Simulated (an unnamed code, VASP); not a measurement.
**Two plane-wave programs on SnO**

File INCAR:

```
SYSTEM = SnO
ALGO     = Fast           ! electronic algorithm
EDIFF    = 1E-6           ! SCF threshold, eV
ENCUT    = 520            ! plane-wave cutoff, eV
GGA      = PS             ! functional
ISIF     = 2              ! what is computed and relaxed
ISMEAR   = 0              ! smearing method
LASPH    = .True.         ! aspherical terms in the spheres
LCHARG   = .False.        ! write CHGCAR
LREAL    = .False.        ! projectors in reciprocal space
LWAVE    = .False.        ! write WAVECAR
NBANDS   = 50             ! bands
NELM     = 80             ! most SCF steps
PREC     = Accurate       ! precision mode
SIGMA    = 0.15           ! smearing width, eV
```

File KPOINTS:

```
k-points
0
Gamma
  10 10 4
  0 0 0
```

Contents of POSCAR:

```
SnO
1.0
    2.6904553516     -2.6904757566      0.0000000000
    2.6904553516      2.6904757566      0.0000000000
    0.0000000000      0.0000000000      9.4948200140
Sn O
4 4
Direct
    0.9991897041      0.0008102959      0.9998622097
    0.0008102959      0.9991897041      0.4998622097
    0.5008102959      0.4991897041      0.2571377902
    0.4991897041      0.5008102959      0.7571377902
   -0.0038663161      0.5038663161      0.3785000000
    0.9945742792      0.5054257208      0.8785000000
    0.4961336839      1.0038663161      0.3785000000
    0.4945742792      0.0054257208      0.8785000000
```

Input for the unnamed code:

```yaml
crystal:
  lattice:
    - [2.6904553516, -2.6904757566, 0.0]
    - [2.6904553516, 2.6904757566, 0.0]
    - [0.0, 0.0, 9.494820014]
  atoms:
    - { symbol: Sn, position: [0.9991897041, 0.0008102959, 0.9998622097] }
    - { symbol: Sn, position: [0.0008102959, 0.9991897041, 0.4998622097] }
    - { symbol: Sn, position: [0.5008102959, 0.4991897041, 0.2571377902] }
    - { symbol: Sn, position: [0.4991897041, 0.5008102959, 0.7571377902] }
    - { symbol: O, position: [-0.0038663161, 0.5038663161, 0.3785] }
    - { symbol: O, position: [0.9945742792, 0.5054257208, 0.8785] }
    - { symbol: O, position: [0.4961336839, 1.0038663161, 0.3785] }
    - { symbol: O, position: [0.4945742792, 0.0054257208, 0.8785] }
basis:
  ecutwfc: 420
kpoints:
  mp_grid: { grid: [10, 10, 4] }
hamiltonian:
  xc: pbesol
scf:
  occupations: { method: gaussian, width: 0.15 }
output:
  forces: true
  stress: true
  eigenvalues: true
```

Change from the starting cell: all O atoms moved +0.025 Å, as atom 5 along Cartesian [0 1 0].

Alike in both runs: task single point; functional PBEsol; k mesh 10 × 10 × 4; occupations gaussian, width 0.15 eV; no spin polarisation.

```csv
,VASP,unnamed code
version,VASP 6.6.1,unnamed code
potentials or method,"VASP PAW PBE potentials, release 64 (Sn_d, O)","scalar-relativistic, plane waves, PAW"
plane-wave cutoff (eV),520,420
valence electrons in the cell,80,80
```

```tsv
	VASP	unnamed code	unnamed code less VASP
gap on the k mesh at the Fermi level (eV)	none	none	-
pressure (GPa)	0.3	0.0	-0.22
rms of the force components (eV/Å)	0.066	0.053	-0.0139
```

VASP's potentials were made for PBE, not for PBEsol. Atom by atom the forces differ by 0.035 eV/Å (rms over components). A gap of «none» marks a metal or a gap that the smearing closes.

Time and hardware:

- unnamed code: 56 s of wall time on 2 threads of an AMD EPYC (Zen 3), started by `dft run input.yaml --threads 2 --pin off --max-ram 5120MiB --backend cpu --events-out ev --progress --plain --runs-dir out`.

Each time is that of a single run on a host shared with other jobs, which can slow it. A run may also have computed things that aren't shown. The unnamed code was a development build. These times show the scale of the cost.
